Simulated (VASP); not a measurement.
Wanted: the native input for a VASP 6.6.1 run.

* Task: single point
* Functional: PBE
* Potentials or basis: VASP PAW PBE potentials, release 64 (Bi_d, As, Se)
* Cutoff: 500 eV
* k mesh: 6 × 6 × 6
* Occupations: fermi-dirac, width 0.1 eV
* Spin: no spin polarisation
* Dipole correction: no
* Further INCAR settings: ALGO = Normal; EDIFF = 1e-06; NBANDS = 43

The structure of Bi3AsSe3 lies in POSCAR:

```
Bi3AsSe3
1.0
    6.2064570000      0.0000000000      0.0000000000
   -1.6971890000      5.9698920000      0.0000000000
   -1.6971890000     -2.2469390000      5.5309050000
Bi As Se
3 1 3
Direct
    0.9957000000      0.9957000000      0.6088000000
    0.6088000000      0.9957000000      0.9957000000
    0.9957000000      0.6088000000      0.9957000000
    0.4458000000      0.4458000000      0.4458000000
    0.4310000000      0.4310000000      0.0670000000
    0.0670000000      0.4310000000      0.4310000000
    0.4310000000      0.0670000000      0.4310000000
```

The input as run:

INCAR

```
PREC = Accurate
ENCUT = 500
EDIFF = 1E-6
ISMEAR = -1
SIGMA = 0.1
LREAL = False
LASPH = True
NELM = 120
ALGO = Normal
ISIF = 2
LWAVE = False
LCHARG = False
GGA = PE
NBANDS = 43
GGA_COMPAT = False
```

KPOINTS

```
Automatic mesh
0
Gamma
  6 6 6
```

Potentials or basis: VASP PAW PBE potentials, release 64 (Bi_d, As, Se).

Run with:

```sh
$ cat potpaw_PBE.64/Bi_d/POTCAR potpaw_PBE.64/As/POTCAR potpaw_PBE.64/Se/POTCAR > POTCAR
$ mpirun -np 1 vasp_std > vasp.out
```

Results of the run:

```json
{
 "Pressure": "1.2 GPa",
 "Largest force": "2.235 eV/Å",
 "Band gap on the k mesh": "zero (bands 34 and 35 overlap by 0.49 eV)"
}
```

Caveat: spin-orbit coupling is left out, which moves the levels of the heavy elements; forces of over 1 eV/Å act on the atoms, so gaps and moduli don't describe the material at rest.

Run time: 6.1 min on 1 thread of Oxide Virtual Turin-like Processor (shared host), peak memory 0.44 GiB.
